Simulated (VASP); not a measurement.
# ZnSe (P1) in VASP: further runs

ZnSe is run at these levels: PBE; tasks: single point, relaxation of the atoms.

All numbers are computed with VASP 6.6.1; they aren't measurements. Logs are shortened: lines on timing, memory, paths and dates and some standing lists are left out, and cuts for length are marked.

**1. The cell of the first run**

The typed cell holds 32 atoms: a = 9.928 Å, b = 9.928 Å, c = 9.928 Å, α = 109.47°, β = 109.47°, γ = 109.47°.

**2. Single point, PBE**

The input, INCAR:

```
SYSTEM = ZnSe
ALGO = Normal
EDIFF = 1E-6
ENCUT = 520
GGA = PE
ISIF = 2
ISMEAR = 0
LASPH = .True.
LCHARG = .False.
LREAL = Auto
LUSENCCL = .False.
LWAVE = .False.
NBANDS = 166
NELM = 80
PREC = Accurate
SIGMA = 0.02
```

The input, KPOINTS:

```
Automatic mesh
0
Gamma
  2 2 2
  0.5 0.5 0.5
```

The input, POSCAR:

```
ZnSe
1.0
   -5.7317611755      5.7317611755     -5.7317611755
   -5.7317611755     -5.7317611755      5.7317611755
    5.7317611755      5.7317611755      5.7317611755
Zn Se
16 16
Direct
    0.7502969910      0.7503146078      0.5000361921
    0.4999030266      0.0001802565      0.4997473967
    0.4998744847      0.7497128276      0.7495641463
    0.2502076889      0.2500405949      0.4997513602
    0.2501105588     -0.0001894548      0.7499836382
    0.2497118608      0.7500505497     -0.0000804746
   -0.0002692389      0.5000151913      0.4998901731
   -0.0001367308      0.2500493767      0.7495233185
   -0.0001906887      0.0003872288     -0.0001675683
    0.0002183308      0.7499316681      0.2498059893
    0.7499833757      0.4999902576      0.7499105640
    0.7498580117      0.2498154998     -0.0001707825
    0.7500279435     -0.0001801606      0.2499648133
    0.4997346233      0.5002377163      0.0000222383
    0.4999673723      0.2499729371      0.2496038703
    0.2500946084      0.5003145687      0.2501552515
    0.0001815401      0.0002470393      0.7499235401
    0.7499439873      0.2499951178      0.7498757500
    0.7497137297     -0.0001697176     -0.0002028444
    0.4999664814      0.4999442199      0.7499527747
    0.4999396510      0.2501268318     -0.0002245405
    0.4999756149      0.0000179384      0.2497527603
    0.2499439651      0.7498275186      0.7498719150
    0.2497304531      0.5000595869     -0.0001020145
    0.2500456534      0.2501649743      0.2498007964
    0.2499969894      0.0000199040      0.4999343006
   -0.0001741070      0.7502561992     -0.0001670532
   -0.0001269248      0.4998952448      0.2498686932
    0.0000751128      0.2500154439      0.4996945632
    0.7501429558      0.7499458633      0.2498890585
    0.7498201674      0.5000596910      0.4998550362
    0.5001713605      0.7502492016      0.4999191570
```

Potentials or basis: VASP PAW PBE potentials, release 64 (Zn, Se).

Command:

```bash
> cat potpaw_PBE.64/Zn/POTCAR potpaw_PBE.64/Se/POTCAR > POTCAR
> mpirun -np 1 vasp_std > vasp.out
```

OUTCAR:

```text
SYSTEM = ZnSe
   EDIFF = 1E-6
   ENCUT = 520
   GGA = PE
   ISIF = 2
   ISMEAR = 0
   LASPH = .True.
   LREAL = Auto
   NELM = 80
   PREC = Accurate

 ion  position               nearest neighbor table
   1  0.750  0.750  0.500-  17 2.48  30 2.48  31 2.48  32 2.48
   2  0.500  0.000  0.500-  26 2.48  22 2.48  18 2.48  32 2.48
   3  0.500  0.750  0.750-  32 2.48  20 2.48  19 2.48  23 2.48
   4  0.250  0.250  0.500-  25 2.48  20 2.48  26 2.48  29 2.48
   5  0.250  1.000  0.750-  23 2.48  21 2.48  17 2.48  26 2.48
   6  0.250  0.750  1.000-  27 2.48  24 2.48  22 2.48  23 2.48
[... 24 lines left out ...]
  31  0.750  0.500  0.500-   7 2.48  11 2.48   1 2.48  15 2.48
  32  0.500  0.750  0.500-   3 2.48  16 2.48   1 2.48   2 2.48

  LATTYP: Found a body centered cubic cell.
 ALAT       =    11.4635223510

  Lattice vectors:

 A1 = (  -5.7317611755,   5.7317611755,  -5.7317611755)
 A2 = (  -5.7317611755,  -5.7317611755,   5.7317611755)
 A3 = (   5.7317611755,   5.7317611755,   5.7317611755)

Analysis of symmetry for initial positions (statically):
=====================================================================
 Subroutine PRICEL returns:
 Original cell was already a primitive cell.

 Routine SETGRP: Setting up the symmetry group for a
 body centered cubic supercell.

 Subroutine GETGRP returns: Found  1 space group operations
 (whereof  1 operations were pure point group operations)
 out of a pool of 48 trial point group operations.

The static configuration has the point symmetry C_1 .

Analysis of symmetry for dynamics (positions and initial velocities):
=====================================================================
 Subroutine PRICEL returns:
 Original cell was already a primitive cell.

 Routine SETGRP: Setting up the symmetry group for a
 body centered cubic supercell.

 Subroutine GETGRP returns: Found  1 space group operations
 (whereof  1 operations were pure point group operations)
 out of a pool of 48 trial point group operations.

The dynamic configuration has the point symmetry C_1 .

 Subroutine INISYM returns: Found  1 space group operations
 (whereof  1 operations are pure point group operations),
 and found     1 'primitive' translations

[... 136 lines left out ...]
   NSW    =      0    number of steps for IOM
   IBRION =     -1    ionic relax: 0-MD 1-quasi-New 2-CG
   NFREE  =      0    steps in history (QN), initial steepest desc. (CG)
   ISIF   =      2    stress and relaxation
   ISYM   =      2    0-nonsym 1-usesym 2-fastsym
   POTIM  = 0.5000    time-step for ionic-motion
   TEBEG  =    0.0;   TEEND  =   0.0 temperature during run
   PSTRESS=    0.0 pullay stress
   NELECT =     288.0000    total number of electrons
   NUPDOWN=      -1.0000    fix difference up-down
   EMIN   =  10.00;   EMAX   =-10.00  energy-range for DOS
   EFERMI =   0.00;   METHOD = LEGACY
   ISMEAR =     0;   SIGMA  =   0.02  broadening in eV -4-tet -1-fermi 0-gaus
   EFERMI_NEDOS =   21; number of points for ismear=-14 and -15
   IALGO  =     38    algorithm
   IMIX   =      4    mixing-type and parameters
     AMIX     =   0.40;   BMIX     =  1.00
     AMIX_MAG =   1.60;   BMIX_MAG =  1.00
  volume/ion in A,a.u.               =      23.54       158.84
  Fermi-wavevector in a.u.,A,eV,Ry     =   1.188222  2.245414 19.209677  1.411871
  Thomas-Fermi vector in A             =   2.324356
   LORBIT       =      0    0 simple, 1 ext, 2 COOP (PROOUT), +10 PAW based schemes
   GGA     = PE    functional components
   LHFCALC =     F    Hartree Fock is set to
   AEXX    =    0.0000 exact exchange contribution
   IVDW    =     0    specifies the selected vdW correction
   LEPSILON=     F    determine dielectric tensor
   LRPA    =     F    only Hartree local field effects (RPA)
 non-spin polarized calculation
 Gauss-broadening in eV      SIGMA  =   0.02
  energy-cutoff  :      520.00
  volume of cell :      753.22
 maximum number of plane-waves:     20329
 NGX is ok and might be reduce to    80
   NGX = 37   NGY = 37   NGZ = 37

 number of electron     287.9999716 magnetization

 Free energy of the ion-electron system (eV)
  ---------------------------------------------------
  ext. energy  EPLUGINS =         0.00000000
  ---------------------------------------------------
  free energy    TOTEN  =       -96.55353674 eV

  energy without entropy =      -96.55353674  energy(sigma->0) =      -96.55353674

 E-fermi :   1.0273     XC(G=0):  -9.1686

 val. band max:        0.9308357580   @ k =  -0.2500   0.2500   0.2500
 cond. band min:       3.9089749727   @ k =  -0.2500   0.2500   0.2500
 fundamental gap:      2.9781392147
 Fermi energy:         1.0272973119

 k-point     1 :       0.2500    0.2500    0.2500
  band No.  band energies     occupation
      1     -11.3825      2.00000
      2     -11.3823      2.00000
      3     -11.3821      2.00000
      4     -11.3819      2.00000
      5     -10.8718      2.00000
      6     -10.8717      2.00000
[... 625 lines left out ...]
    155       5.3279      0.00000
    156       5.3280      0.00000
 [bands above 156 left out]

------------------------ aborting loop because EDIFF is reached ----------------------------------------

  FORCE on cell =-STRESS in cart. coord.  units (eV):
  Direction    XX          YY          ZZ          XY          YZ          ZX
  --------------------------------------------------------------------------------------
  -------------------------------------------------------------------------------------
  Total        1.3099731      1.3088372      1.2869337      0.0185443      0.0027677      0.0069592
  in kB        2.7864337      2.7840174      2.7374267      0.0394455      0.0058872      0.0148029
  external PRESSURE =       2.7692926 kB  Pullay stress =       0.0000000 kB

 VOLUME and BASIS-vectors are now :
 -----------------------------------------------------------------------------
  energy-cutoff  :      520.00
  volume of cell :      753.22
      direct lattice vectors                 reciprocal lattice vectors
    -5.731761175  5.731761175 -5.731761175    -0.087233223  0.087233223  0.000000000
    -5.731761175 -5.731761175  5.731761175    -0.087233223  0.000000000  0.087233223
     5.731761175  5.731761175  5.731761175     0.000000000  0.087233223  0.087233223

 POSITION                                       TOTAL-FORCE (eV/Angst)
 -----------------------------------------------------------------------------------
     -5.73506      2.86599      2.86619         0.004106     -0.001668     -0.001360
     -0.00193      5.72872      0.00014         0.000909      0.002795     -0.001534
     -2.86601      2.86431      5.72834         0.000455      0.000164      0.004519
     -0.00285      2.86541      2.86350         0.004523     -0.001470      0.002010
     -2.86552      0.00163      8.59583        -0.001922     -0.004441      0.001094
      0.00090      2.86348      8.59912        -0.002633      0.000501     -0.002428
[... 24 lines left out ...]
     -4.29896      4.29662      1.43348         0.001145      0.003180     -0.001333
     -4.30169      1.43203      4.29880        -0.001438     -0.001340     -0.001049
 -----------------------------------------------------------------------------------
    total drift:                               -0.010738     -0.000783      0.009237

  FREE ENERGIE OF THE ION-ELECTRON SYSTEM (eV)
  ---------------------------------------------------
  free  energy   TOTEN  =       -96.5535367367 eV

  energy  without entropy=      -96.5535367367  energy(sigma->0) =      -96.55353674
```

OSZICAR:

```text
N       E                     dE             d eps       ncg     rms          rms(c)
DAV:   1     0.266514589946E+04    0.26651E+04   -0.12487E+05  1328   0.197E+03
DAV:   2     0.393049640855E+03   -0.22721E+04   -0.22079E+04  1328   0.491E+02
DAV:   3    -0.622919481673E+02   -0.45534E+03   -0.43454E+03  1434   0.187E+02
DAV:   4    -0.100261175468E+03   -0.37969E+02   -0.37599E+02  1488   0.519E+01
DAV:   5    -0.101152166932E+03   -0.89099E+00   -0.88420E+00  1472   0.749E+00    0.180E+01
DAV:   6    -0.965212992359E+02    0.46309E+01   -0.11126E+01  1864   0.351E+01    0.138E+01
DAV:   7    -0.966115226952E+02   -0.90223E-01   -0.11038E+01  1480   0.685E+00    0.499E+00
DAV:   8    -0.965495073690E+02    0.62015E-01   -0.77022E-01  1642   0.519E+00    0.179E+00
DAV:   9    -0.965517232462E+02   -0.22159E-02   -0.12736E-01  1584   0.300E+00    0.357E-01
DAV:  10    -0.965520653096E+02   -0.34206E-03   -0.15946E-02  1442   0.124E+00    0.227E-01
DAV:  11    -0.965530862863E+02   -0.10210E-02   -0.55714E-03  1640   0.466E-01    0.116E-01
DAV:  12    -0.965534993531E+02   -0.41307E-03   -0.22884E-03  1432   0.232E-01    0.364E-02
DAV:  13    -0.965535212886E+02   -0.21935E-04   -0.32879E-04  1720   0.129E-01    0.221E-02
DAV:  14    -0.965535348827E+02   -0.13594E-04   -0.11153E-04  1456   0.644E-02    0.130E-02
DAV:  15    -0.965535382522E+02   -0.33694E-05   -0.75620E-05  1744   0.514E-02    0.975E-03
DAV:  16    -0.965535374434E+02    0.80882E-06   -0.14631E-05  1424   0.145E-02    0.532E-03
DAV:  17    -0.965535367367E+02    0.70668E-06   -0.55633E-06  1296   0.112E-02
   1 F= -.96553537E+02 E0= -.96553537E+02  d E =-.130132E-11
```

Wall time 1.8 min (1 × NVIDIA H100 80GB with 1 thread of AMD EPYC 7R13 (Zen 3), shared host); peak memory 1.8 GiB.

What came out:

| Property | Result |
| --- | --- |
| Free energy | -96.5535 eV |
| Pressure | 0.3 GPa |
| Largest force | 0.006 eV/Å |
| Band gap on the k mesh | 2.98 eV |

Forces in eV/Å, atoms in the order of the input:
```
Zn   0.004 -0.002 -0.001
Zn   0.001  0.003 -0.002
Zn   0.000  0.000  0.005
Zn   0.005 -0.001  0.002
Zn  -0.002 -0.004  0.001
Zn  -0.003  0.001 -0.002
Zn  -0.001  0.001 -0.003
Zn   0.002  0.004  0.002
Zn   0.002  0.004 -0.004
Zn   0.002 -0.003  0.003
Zn   0.000 -0.001  0.001
Zn  -0.002 -0.002  0.001
Zn  -0.002 -0.004  0.001
Zn   0.000  0.002 -0.005
Zn   0.002  0.002  0.003
Zn   0.001 -0.002 -0.004
Se   0.000  0.001  0.000
Se  -0.001  0.003  0.000
Se  -0.002  0.001  0.000
Se  -0.002 -0.001  0.000
Se  -0.001 -0.001 -0.002
Se   0.001  0.001  0.001
Se  -0.002 -0.001  0.003
Se   0.000 -0.001  0.000
Se   0.000  0.000 -0.002
Se   0.003  0.000 -0.001
Se  -0.002 -0.001 -0.001
Se  -0.003  0.002  0.001
Se   0.000 -0.003  0.000
Se   0.004 -0.002  0.003
Se   0.001  0.003 -0.001
Se  -0.001 -0.001 -0.001
```

Caveat: a shifted mesh leaves out Γ, where band edges can lie.

**3. Relaxation of the atoms, PBE**

The input, INCAR:

```
PREC = Accurate ; ENCUT = 520
EDIFF = 1E-6 ; ISMEAR = 0
SIGMA = 0.02 ; LREAL = Auto
LASPH = True ; NELM = 100
ALGO = Normal ; ISIF = 2
LWAVE = False ; LCHARG = False
GGA = PE ; IBRION = 2
NSW = 45 ; EDIFFG = -0.03
LUSENCCL = False
```

KPOINTS is that of step 2.

The input, POSCAR:

```
ZnSe
1.0
   -5.7317611755      5.7317611755     -5.7317611755
   -5.7317611755     -5.7317611755      5.7317611755
    5.7317611755      5.7317611755      5.7317611755
Zn Se
16 16
Direct
    0.7534583159      0.7570149238      0.5025357720
    0.4985267073     -0.0067906342      0.4950341628
    0.4973315071      0.7421156073      0.7442081024
    0.2555583663      0.2494472462      0.4980364256
    0.2514633835     -0.0007295733      0.7548807061
    0.2464710180      0.7490460777      0.0002571550
   -0.0043112832      0.4990349444      0.4998017586
    0.0006271596      0.2482414903      0.7504190810
   -0.0086192602      0.0033829038     -0.0025974132
    0.0016019627      0.7441225919      0.2507951472
    0.7434168490      0.4955851726      0.7504289560
    0.7437857478      0.2497660515      0.0050412800
    0.7528027709     -0.0013006700      0.2491848251
    0.5007476006      0.5014621598      0.0047232399
    0.4995716329      0.2509306659      0.2495731025
    0.2543475958      0.5103500381      0.2611623480
    0.0015378965     -0.0065339016      0.7455220234
    0.7544082865      0.2495211873      0.7461856012
    0.7464960643      0.0041330478      0.0015104846
    0.4922976225      0.4963967178      0.7349791959
    0.4959330133      0.2479487032      0.0011162486
    0.5064906158     -0.0032873929      0.2430345675
    0.2499540992      0.7534732706      0.7410046696
    0.2507870810      0.5073737090      0.0038102277
    0.2495307030      0.2491934197      0.2534364341
    0.2480225817      0.0012086356      0.5003968549
    0.0046948101      0.7446410159     -0.0000317302
    0.0058063135      0.5042803100      0.2533585147
   -0.0022614685      0.2476201325      0.4992557577
    0.7496412489      0.7603301900      0.2476203698
    0.7553709332      0.5070293627      0.5071893576
    0.5032489729      0.7462913193      0.5033087929
```

Potentials or basis: VASP PAW PBE potentials, release 64 (Zn, Se).

Command:

```bash
> cat potpaw_PBE.64/Zn/POTCAR potpaw_PBE.64/Se/POTCAR > POTCAR
> mpirun -np 1 vasp_std > vasp.out
```

Wall time 9.5 min (1 × NVIDIA H100 80GB with 1 thread of AMD EPYC 7R13 (Zen 3), shared host); peak memory 1.9 GiB.

It converged, with:

```yaml
Free_energy: -96.5525 eV
Energy_gained_by_relaxing: 18.8 meV/atom
Ionic_steps: 10
Pressure_after_relaxing: 0.3 GPa
Largest_force_after_relaxing: 0.017 eV/Å
Band_gap_on_the_k_mesh: 2.98 eV
```

Forces on the atoms (eV/Å):
```
Zn   0.012  0.003  0.009
Zn   0.009  0.002  0.005
Zn  -0.003 -0.008  0.000
Zn  -0.002  0.007  0.008
Zn   0.008 -0.002 -0.006
Zn   0.004  0.001 -0.007
Zn  -0.009  0.008  0.000
Zn  -0.001 -0.009 -0.003
Zn  -0.001 -0.001 -0.002
Zn   0.010  0.003  0.009
Zn   0.000 -0.013 -0.007
Zn   0.004  0.010 -0.008
Zn   0.014  0.003 -0.009
Zn  -0.007  0.009 -0.009
Zn  -0.008 -0.013 -0.003
Zn  -0.001 -0.001  0.001
Se   0.004 -0.002 -0.014
Se  -0.001  0.001  0.002
Se  -0.002  0.008 -0.002
Se   0.002 -0.010  0.010
Se  -0.001  0.002 -0.008
Se  -0.003  0.009  0.003
Se  -0.006 -0.006  0.000
Se  -0.005  0.003  0.000
Se   0.001  0.013  0.011
Se  -0.004 -0.001  0.006
Se  -0.014  0.005  0.008
Se  -0.003  0.000  0.004
Se   0.001 -0.014  0.001
Se  -0.004 -0.006  0.014
Se  -0.009 -0.005 -0.009
Se   0.014  0.003 -0.004
```

The path:
```tsv
step	energy change (eV)	largest force (eV/Å)	pressure (GPa)
1	0.0000	1.2481	0.57
2	-0.4390	0.6183	0.32
3	-0.5559	0.2289	0.26
4	-0.5812	0.1236	0.26
5	-0.5897	0.1058	0.26
6	-0.5948	0.0616	0.26
7	-0.5977	0.0645	0.26
8	-0.5997	0.0304	0.26
9	-0.6005	0.0313	0.26
10	-0.6016	0.0173	0.26
```

Final structure:
```
CELL_PARAMETERS angstrom
-5.73176 5.73176 -5.73176
-5.73176 -5.73176 5.73176
5.73176 5.73176 5.73176
ATOMIC_POSITIONS crystal
Zn 0.75180 0.75097 0.49926
Zn 0.50064 0.99938 0.49849
Zn 0.49966 0.74859 0.74915
Zn 0.24942 0.24829 0.49844
Zn 0.25184 0.00092 0.75071
Zn 0.24924 0.75098 0.99901
Zn 0.99827 0.49888 0.49988
Zn 0.00125 0.25059 0.75159
Zn 0.99800 0.99943 0.99880
Zn 0.00091 0.74936 0.24970
Zn 0.74964 0.49927 0.75089
Zn 0.74871 0.25074 0.99933
Zn 0.75127 0.00144 0.25018
Zn 0.49885 0.50125 0.00029
Zn 0.49990 0.25062 0.25112
Zn 0.25031 0.50057 0.25122
Se 0.00143 0.00053 0.75036
Se 0.75004 0.24918 0.74935
Se 0.74849 0.00023 0.99887
Se 0.49903 0.49846 0.74934
Se 0.49988 0.25176 0.00118
Se 0.50012 0.00015 0.24875
Se 0.24958 0.74934 0.74875
Se 0.24960 0.50165 0.00119
Se 0.24855 0.24908 0.24860
Se 0.25097 0.99921 0.49964
Se 0.99904 0.74989 0.99945
Se 0.99938 0.49908 0.25019
Se 0.00093 0.25012 0.50120
Se 0.75097 0.75057 0.24910
Se 0.74947 0.50054 0.50115
Se 0.50156 0.75024 0.50000
```

Levels at points of the mesh, in eV from the valence-band top:
```
           k point  band 141  band 142  band 143  band 144  band 145  band 146  band 147  band 148
(0.25, 0.25, 0.25)     -0.05     -0.05     -0.05     -0.05      3.05      3.05      3.06      3.06
```

Caveat: a shifted mesh leaves out Γ, where band edges can lie. A k mesh can miss the band edges.
